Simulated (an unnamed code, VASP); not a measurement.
KTaO3: VASP beside the unnamed code

The input POSCAR:

```
KTaO3
1.0
    3.9901692040      0.0000000000      0.0000000000
    0.0000000000      3.9901692040      0.0000000000
    0.0000000000      0.0000000000      3.9901692040
K Ta O
1 1 3
Direct
    0.0050123188      0.0000000000      0.0000000000
    0.5000000000      0.5000000000      0.5000000000
    0.0000000000      0.5000000000      0.5000000000
    0.5000000000      0.5000000000      0.0000000000
    0.5000000000      0.0000000000      0.5000000000
```

The input INCAR.step1:

```
SYSTEM = KTaO3
PREC = Accurate
ENCUT = 520
ISMEAR = 0
SIGMA = 0.05
LREAL = .False.
LASPH = .True.
NELM = 60
NBANDS = 27
GGA = PE
ALGO = Normal
EDIFF = 1E-4
LWAVE = .True.
LCHARG = .False.
```

The input INCAR.step2:

```
SYSTEM = KTaO3
PREC = Accurate
ENCUT = 520
EDIFF = 1E-6
ISMEAR = 0
SIGMA = 0.05
LREAL = .False.
LASPH = .True.
NELM = 60
ALGO = Normal
ISIF = 2
LWAVE = .False.
LCHARG = .False.
METAGGA = R2SCAN
LMIXTAU = .True.
NBANDS = 27
ISTART = 1
```

KPOINTS

```
regular mesh
0
Gamma
  6 6 6
  0 0 0
```

Input for the unnamed code:

```yaml
crystal:
  lattice:
    - [3.990169204, 0.0, 0.0]
    - [0.0, 3.990169204, 0.0]
    - [0.0, 0.0, 3.990169204]
  atoms:
    - { symbol: K, position: [0.0050123188, 0.0, 0.0] }
    - { symbol: Ta, position: [0.5, 0.5, 0.5] }
    - { symbol: O, position: [0.0, 0.5, 0.5] }
    - { symbol: O, position: [0.5, 0.5, 0.0] }
    - { symbol: O, position: [0.5, 0.0, 0.5] }
basis:
  ecutwfc: 500
  ecutrho_ratio: 4
kpoints:
  mp_grid: { grid: [6, 6, 6] }
hamiltonian:
  xc: r2scan
scf:
  occupations: { method: gaussian, width: 0.05 }
output:
  forces: true
  stress: true
  eigenvalues: true
  write_density: true
  write_potential: true
  elf: true
  volumetric_format: npy
```

Alike in both runs: task single point; functional r2SCAN; k mesh 6 × 6 × 6; occupations gaussian, width 0.05 eV; no spin polarisation.

```csv
,VASP,unnamed code
version,VASP 6.6.1,unnamed code
potentials or method,"VASP PAW PBE potentials, release 64 (K_sv, Ta_pv, O)","scalar-relativistic, plane waves, PAW"
plane-wave cutoff (eV),520,500
valence electrons in the cell,38,40
```

```csv
,VASP,unnamed code,unnamed code less VASP
gap on the k mesh at the Fermi level (eV),2.59,2.63,+0.031
least direct gap on the mesh (eV),3.25,3.26,+0.017
pressure (GPa),0.9,0.0,-0.92
rms of the force components (eV/Å),0.027,0.026,-0.0012
```

VASP's potentials were made for PBE, not for r2SCAN. Atom by atom the forces differ by 0.001 eV/Å (rms over components). With one functional, cell and mesh, what is left measures potentials, basis and numerics. VASP's potentials hold 38 valence electrons a cell and the unnamed code's 40, so a difference there can come from the potentials and not from the codes.

Spin-orbit coupling is off throughout.

How long it took:

- unnamed code: 5.2 s of wall time on 4 threads of an Arm Neoverse V1, started by `dft run input.yaml --threads 4 --pin off --max-ram 7168MiB --backend cpu --events-out ev --progress --plain --runs-dir out`.

Each run was timed once on a host shared with other jobs, which can slow it. A run may also have computed things that aren't shown. The unnamed code was a development build.
